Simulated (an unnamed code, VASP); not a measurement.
**Two plane-wave programs on Te2Mo**

```
CELL_PARAMETERS angstrom
3.50388 0.00000 0.00000
-1.75194 3.03445 0.00000
0.00000 0.00000 24.76772
ATOMIC_POSITIONS crystal
Te 0.33333 0.66667 0.18169
Te 0.33333 0.66667 0.32841
Te 0.33333 0.66667 0.52746
Te 0.33333 0.66667 0.67417
Mo 0.66667 0.33333 0.25505
Mo 0.00000 0.00000 0.60081
```

Alike in both runs: task single point; functional PBE; dispersion D3(BJ); k mesh 9 × 9 × 1; occupations gaussian, width 0.05 eV; no spin polarisation.

```csv
,VASP,unnamed code
version,VASP 6.6.1,unnamed code
potentials or method,"VASP PAW PBE potentials, release 64 (Te, Mo_sv)","scalar-relativistic, plane waves, PAW"
plane-wave cutoff (eV),520,420
valence electrons in the cell,52,92
```

```tsv
	VASP	unnamed code	unnamed code less VASP
gap on the k mesh at the Fermi level (eV)	1.19	1.19	+0.001
least direct gap on the mesh (eV)	1.19	1.19	+0.001
rms of the force components (eV/Å)	0.030	0.026	-0.0044
```

VASP's potentials hold 52 valence electrons a cell and the unnamed code's 92, so a difference there can come from the potentials and not from the codes.

Spin-orbit coupling is off throughout.

Run times:

|  | VASP | unnamed code |
| --- | --- | --- |
| wall time | not given | 20 s |
| run on | 1 core | 2 threads |
| processor | Intel Xeon Platinum 8259CL (Skylake/Cascade Lake) | Arm Neoverse N1 |
| launch command | `mpirun -np 1 vasp_std > vasp.out` | `dft run input.yaml --threads 2 --pin off --max-ram 6144MiB --backend cpu --events-out ev --progress --plain --runs-dir out` |

Each run was timed once on a host shared with other jobs, which can slow it. A run may also have computed things that aren't shown. The unnamed code was a development build. These times show the scale of the cost.
